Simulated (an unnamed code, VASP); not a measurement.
One calculation of Zn, two programs

```
Zn
1.0
     0.00000    2.23454    2.59020
     1.29250    0.00000    2.59020
     1.29250    2.23454    0.00000
Zn
1
Cartesian
  0.0000 0.0000 0.0000
```

Alike in both runs: functional r2SCAN; k mesh 26 × 26 × 26; occupations gaussian, width 0.1 eV; no spin polarisation.

The unnamed code relaxed the structure, and its values are those at the end. VASP's run is a single point on that final structure, the one shown.

|  | VASP | unnamed code |
| --- | --- | --- |
| version | VASP 6.6.1 | unnamed code |
| potentials or method | VASP PAW PBE potentials, release 64 (Zn) | scalar-relativistic, plane waves, PAW |
| plane-wave cutoff (eV) | 550 | 500 |
| valence electrons in the cell | 12 | 12 |

```tsv
	VASP	unnamed code	unnamed code less VASP
gap on the k mesh at the Fermi level (eV)	none	none	-
pressure (GPa)	0.4	0.0	-0.44
```

VASP's potentials were made for PBE, not for r2SCAN. A gap of «none» marks a metal or a gap that the smearing closes.
